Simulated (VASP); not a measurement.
Set up this calculation in VASP 6.6.1, as the native input.

```yaml
Task: single point
Functional: PBEsol
Potentials_or_basis: VASP PAW PBE potentials, release 64 (Ti_sv)
Cutoff: 550 eV
k_mesh: 12 × 12 × 18
Occupations: gaussian, width 0.15 eV
Spin: no spin polarisation
Dipole_correction: no
Second_try: not_converged
Further_INCAR_settings: ALGO = All; EDIFF = 1e-06; NBANDS = 25
```

The structure of Ti lies in POSCAR:

```
Ti
1.0
    4.7410545669      0.0000000000      0.0000000000
   -2.3705272834      4.1058736957      0.0000000000
    0.0000000000      0.0000000000      2.7288238130
Ti
3
Direct
    0.0000000000      0.0000000000      0.0000000000
    0.3333333333      0.6666666667      0.5000000000
    0.6666666667      0.3333333333      0.5000000000
```

This isn't the form of Ti at room conditions, which is hcp.

This cell differs from its parent crystal: strain +0.050 along x and y, -0.025 along z.

One way to write it, as run:

INCAR

```
SYSTEM = Ti
PREC = Accurate
ENCUT = 550
EDIFF = 1E-6
ISMEAR = 0
SIGMA = 0.15
LREAL = .FALSE.
LASPH = .TRUE.
NELM = 300
ALGO = All
ISIF = 2
LWAVE = .FALSE.
LCHARG = .FALSE.
GGA = PS
NBANDS = 25
GGA_COMPAT = .FALSE.
ISEARCH = 1
KPAR = 4
```

KPOINTS

```
Automatic mesh
0
G
  12 12 18
  0 0 0
```

Potentials or basis: VASP PAW PBE potentials, release 64 (Ti_sv).

Command:

```bash
$ cat potpaw_PBE.64/Ti_sv/POTCAR > POTCAR
$ mpirun -np 4 vasp_std > vasp.out
```

It gave:

```
Pressure               : -7.2 GPa
Band gap on the k mesh : zero (bands 18 and 19 overlap by 0.37 eV)
```

Caveat: the cell differs from its parent crystal (strain +0.050 along x and y, -0.025 along z); the stress differs along the axes, from -11 to 1 GPa; the PAW data sets were made with another functional, which shifts forces and pressure a little.

Wall time 100 s on 4 MPI ranks on AMD EPYC 7R13 Processor (Zen 3) (shared host), peak memory 0.53 GiB a rank.
